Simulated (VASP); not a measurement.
Here is a VASP 6.6.1 calculation.

INCAR

```
SYSTEM = WSe2
  ALGO = Normal
  DIPOL = 0.5 0.5 0.366
  EDIFF = 1E-6
  ENCUT = 400
  GGA = PS
  GGA_COMPAT = .FALSE.
  IDIPOL = 3
  ISIF = 2
  ISMEAR = 0
  IVDW = 12
  LASPH = .TRUE.
  LCHARG = .FALSE.
  LDIPOL = .TRUE.
  LREAL = .FALSE.
  LWAVE = .FALSE.
  NBANDS = 20
  NELM = 120
  NELMDL = -8
  PREC = Accurate
  SIGMA = 0.04
```

The input KPOINTS:

```
k-points
0
G
  12 12 1
  0 0 0
```

File POSCAR:

```
WSe2
1.0
    3.2108324011      0.0000000000      0.0000000000
   -1.6054162005      2.7806624266      0.0000000000
    0.0000000000      0.0000000000     24.7600000000
Se W
2 1
Direct
    0.6666666667      0.3333333333      0.2975929044
    0.6666666667      0.3333333333      0.4341782527
    0.3333333333      0.6666666667      0.3659154730
```

Potentials or basis: VASP PAW PBE potentials, release 64 (Se, W_sv).

The run is started by

```sh
$ cat potpaw_PBE.64/Se/POTCAR potpaw_PBE.64/W_sv/POTCAR > POTCAR
$ mpirun -np 1 vasp_std > vasp.out
```

(1) Predict the band gap on the k mesh.

(2) What does it give for the largest force?

(3) What does it give for the dispersion energy per atom?

## Answers

(1) 1.60 eV (least direct gap 1.94 eV).

(2) 0.103 eV/Å.

(3) -0.297 eV.

Caveat: the PAW data sets were made with another functional, which shifts forces and pressure a little; spin-orbit coupling is left out, which moves the levels of the heavy elements.

Run time: the PBEsol+D3(BJ) single point behind this (3 atoms in its input) took 1.8 min of wall time on one MPI rank of Intel Xeon 8481C. The host was shared, so the time is rough.
